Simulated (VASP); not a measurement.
**Ta6Si: single point with PBE**

System: Ta6Si, a slab with vacuum.

```
Ta Si
1.0
     4.69373    0.00000    0.00000
    -2.34686    4.06489    0.00000
     0.00000    0.00000   21.48819
Ta Si
6 1
Direct
  0.66667 0.33333 0.18615
  0.33333 0.66667 0.23074
  0.00000 0.00000 0.27532
  0.66667 0.33333 0.31644
  0.33333 0.66667 0.35531
  0.00000 0.00000 0.39502
  0.00000 0.00000 0.50671
```

```yaml
Program: VASP 6.6.1
Task: single point
Functional: PBE
Potentials_or_basis: VASP PAW PBE potentials, release 64 (Ta_pv, Si)
Cutoff: 520 eV
k_mesh: 6 × 6 × 1
Occupations: gaussian, width 0.1 eV
Spin: collinear spin
Starting_moments: "[0.0, 0.0, 0.0, 0.0, 0.0, 0.0, 2.0] μB"
Dipole_correction: yes
Further_INCAR_settings: ALGO = Normal; EDIFF = 1e-06; NBANDS = 48
```

```yaml
Largest_force: 1.874 eV/Å
Band_gap_on_the_k_mesh: zero (filled and empty bands overlap)
Net_moment: 0.00 μB per cell
Valence_electrons_inside_the_program's_atomic_spheres: Ta 8.76, 8.95, 8.92, 8.90, 8.99, 9.02; Si 1.57
```

Forces on the atoms (eV/Å):
```
Ta   0.000  0.000  1.791
Ta   0.000  0.000 -0.371
Ta   0.000  0.000 -1.874
Ta   0.000  0.000  0.110
Ta   0.000  0.000  0.924
Ta   0.000  0.000 -1.774
Si   0.000  0.000  1.195
```

Levels at points of the mesh, in eV from the Fermi level:
Spin up:
| k point | band 33 | band 34 | band 35 | band 36 | band 37 | band 38 |
| --- | --- | --- | --- | --- | --- | --- |
| (0.00, 0.00, 0.00) | -0.56 | -0.29 | -0.29 | 0.30 | 0.34 | 0.34 |
| (0.50, 0.00, 0.00) | -0.72 | -0.33 | -0.19 | 0.05 | 0.30 | 0.82 |
Spin down:
```csv
k point,band 32,band 33,band 34,band 35,band 36,band 37,band 38,band 39
"(0.00, 0.00, 0.00)",-0.77,-0.56,-0.29,-0.29,0.30,0.34,0.34,0.61
"(0.50, 0.00, 0.00)",-0.81,-0.72,-0.33,-0.19,0.05,0.30,0.82,1.18
```

Run time: 27 min on 1 thread of Intel(R) Xeon(R) Processor (Emerald Rapids), with other jobs on the host, peak memory 0.77 GiB.

Caveat: spin-orbit coupling is left out, which moves the levels of the heavy elements.
